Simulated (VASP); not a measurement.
Input of a VASP 6.6.1 run:

Contents of INCAR:

```
PREC = Accurate
ENCUT = 520
EDIFF = 1E-6
ISMEAR = 0
SIGMA = 0.1
LREAL = Auto
LASPH = T
NELM = 80
ALGO = Normal
ISIF = 2
LWAVE = F
LCHARG = F
NBANDS = 44
```

The input KPOINTS:

```
Automatic mesh
0
Gamma
  3 3 3
```

POSCAR

```
B7As8
1.0
    0.0000000000      4.7318640000      4.7318640000
    4.7318640000      0.0000000000      4.7318640000
    4.7318640000      4.7318640000      0.0000000000
B As
7 8
Direct
    0.0084745673      0.0198022386     -0.0165259399
   -0.0029396449     -0.0216415772      0.5142201889
   -0.0070959351      0.4897270927      0.4379196021
    0.5021900460     -0.0008799915      0.0094463831
    0.5041027172      0.0009451878      0.4939236419
    0.5229125351      0.5053503228     -0.0166171302
    0.4814785463      0.4939440356      0.5141348103
    0.1250408930      0.1220767334      0.1367500207
    0.1282905637      0.1263454529      0.6076390826
    0.1487250056      0.6456097428      0.0849165361
    0.1066444429      0.6035367880      0.6490837437
    0.6343972481      0.1312762793      0.1197947574
    0.6210995286      0.1179821525      0.6349627758
    0.6250955226      0.6219811051      0.1366704538
    0.6295030880      0.6251369439      0.6075519077
```

Potentials or basis: VASP PAW LDA potentials, release 64 (B, As).

Launch:

```sh
$ cat potpaw_LDA.64/B/POTCAR potpaw_LDA.64/As/POTCAR > POTCAR
$ mpirun -np 1 vasp_std > vasp.out
```

Question: Estimate the largest force.

Answer: 2.220 eV/Å.

Question: Estimate the pressure.

Answer: -1.0 GPa.

Question: Estimate the band gap on the k mesh.

Answer: Zero (an odd number of electrons rules out a gap without spin polarisation).

Stress tensor (GPa, compression positive):
```
-1.60 -0.89  0.40
-0.89 -1.58  0.41
 0.40  0.41  0.32
```

Caveat: the k points lie up to 0.38 Å⁻¹ apart, too coarse for converged energies and pressures of a metal; an odd number of electrons without spin polarisation forces a metal; a magnetic or distorted state may lie lower.

The LDA single point behind this (15 atoms in its input) took 85 s of wall time on one MPI rank of Intel Xeon 6975P-C (Granite Rapids). The host was shared with other jobs, which can slow a run.
